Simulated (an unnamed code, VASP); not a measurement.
# Two plane-wave programs on ZrSi2

```
Zr Si
1.0
     1.82496   -7.24544    0.00000
     1.82496    7.24544    0.00000
     0.00000    0.00000    3.63475
Zr Si
2 4
Direct
  0.89523 0.10477 0.25000
  0.10477 0.89523 0.75000
  0.55376 0.44624 0.25000
  0.44624 0.55376 0.75000
  0.25021 0.74979 0.25000
  0.74979 0.25021 0.75000
```

Alike in both runs: functional LDA; k mesh 10 × 10 × 10; occupations gaussian, width 0.1 eV; no spin polarisation.

The unnamed code relaxed the structure, and its values are those at the end. VASP's run is a single point on that final structure, the one shown.

|  | VASP | unnamed code |
| --- | --- | --- |
| version | VASP 6.6.1 | unnamed code |
| potentials or method | VASP PAW LDA potentials, release 64 (Zr_sv, Si) | scalar-relativistic, plane waves, PAW |
| plane-wave cutoff (eV) | 520 | 420 |
| valence electrons in the cell | 40 | 40 |

```csv
,VASP,unnamed code,unnamed code less VASP
gap on the k mesh at the Fermi level (eV),none,none,-
pressure (GPa),0.2,0.0,-0.22
```

LDA's correlation is that of Perdew and Zunger in VASP and of Perdew and Wang (1992) in the unnamed code. A gap of «none» marks a metal or a gap that the smearing closes.

How long it took:

|  | unnamed code | VASP |
| --- | --- | --- |
| wall time | 8.7 min | not given |
| run on | 1 thread | 1 core |
| processor | Intel Xeon at 2.5 GHz (Skylake/Cascade Lake) | Intel Xeon Platinum 8488C (Sapphire Rapids) |
| launch command | `dft run input.yaml --threads 1 --pin off --max-ram 3072MiB --backend cpu --events-out ev --progress --plain --runs-dir out` | `mpirun -np 1 vasp_std > vasp.out` |

Each time is that of a single run on a shared host, so it is rough. The unnamed code's time covers its whole relaxation, of 8 steps. The unnamed code was a development build.
